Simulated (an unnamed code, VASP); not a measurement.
## Li2S: VASP beside the unnamed code

Contents of POSCAR:

```
Li2S
1.0
    0.0000000000      2.8540000000      2.8540000000
    2.8540000000      0.0000000000      2.8540000000
    2.8540000000      2.8540000000      0.0000000000
Li S
2 1
Direct
    0.2601147559      0.2601147559      0.2601147559
    0.7601147559      0.7601147559      0.7601147559
    0.0000000000      0.0000000000      0.0000000000
```

The input INCAR.step1:

```
PREC = Accurate
ENCUT = 830
ISMEAR = 0
SIGMA = 0.05
LREAL = False
LASPH = True
NELM = 120
NBANDS = 13
GGA = PE
ALGO = Normal
EDIFF = 1E-5
LWAVE = True
LCHARG = False
GGA_COMPAT = False
```

File INCAR.step2:

```
PREC = Accurate
ENCUT = 830
EDIFF = 1E-6
ISMEAR = 0
SIGMA = 0.05
LREAL = False
LASPH = True
NELM = 120
ALGO = Normal
ISIF = 2
LWAVE = False
LCHARG = True
METAGGA = R2SCAN
LMIXTAU = True
LELF = True
LVHAR = True
NBANDS = 13
ISTART = 1
GGA_COMPAT = False
```

KPOINTS

```
regular mesh
0
Gamma
  8 8 8
```

Input for the unnamed code:

```yaml
crystal:
  lattice:
    - [0.0, 2.854, 2.854]
    - [2.854, 0.0, 2.854]
    - [2.854, 2.854, 0.0]
  atoms:
    - { symbol: Li, position: [0.2601147559, 0.2601147559, 0.2601147559] }
    - { symbol: Li, position: [0.7601147559, 0.7601147559, 0.7601147559] }
    - { symbol: S, position: [0.0, 0.0, 0.0] }
basis:
  ecutwfc: 500
kpoints:
  mp_grid: { grid: [8, 8, 8] }
hamiltonian:
  xc: r2scan
scf:
  occupations: { method: gaussian, width: 0.05 }
output:
  forces: true
  stress: true
  eigenvalues: true
  write_density: true
  write_potential: true
  elf: true
  volumetric_format: npy
```

Change from the starting cell: all Li atoms moved -0.100 Å, as atom 1 towards its neighbour atom 3 (S) at 2.472 Å.

Alike in both runs: task single point; functional r2SCAN; k mesh 8 × 8 × 8; occupations gaussian, width 0.05 eV; no spin polarisation.

```csv
,VASP,unnamed code
version,VASP 6.6.1,unnamed code
potentials or method,"VASP PAW PBE potentials, release 64 (Li_sv, S), cutoff 830 eV","scalar-relativistic, plane waves, PAW"
valence electrons in the cell,12,12
```

```csv
,VASP,unnamed code,unnamed code less VASP
gap on the k mesh at the Fermi level (eV),3.86,3.88,+0.018
least direct gap on the mesh (eV),4.99,4.91,-0.089
pressure (GPa),-0.3,-0.2,+0.14
"traceless stress, the component that is largest in VASP (GPa)",0.16,0.16,-0.007
rms of the force components (eV/Å),0.167,0.160,-0.0073
```

VASP's potentials were made for PBE, not for r2SCAN. Atom by atom the forces differ by 0.007 eV/Å (rms over components).

Time and hardware:

- unnamed code: 12 s of wall time on 1 thread of an Arm Neoverse V1, started by `dft run input.yaml --threads 1 --pin off --max-ram 2560MiB --backend cpu --events-out ev --progress --plain --runs-dir out`.

Each run was timed once on a shared host, so it is rough. A run may also have computed things that aren't shown. The unnamed code was a development build. These times show the scale of the cost.
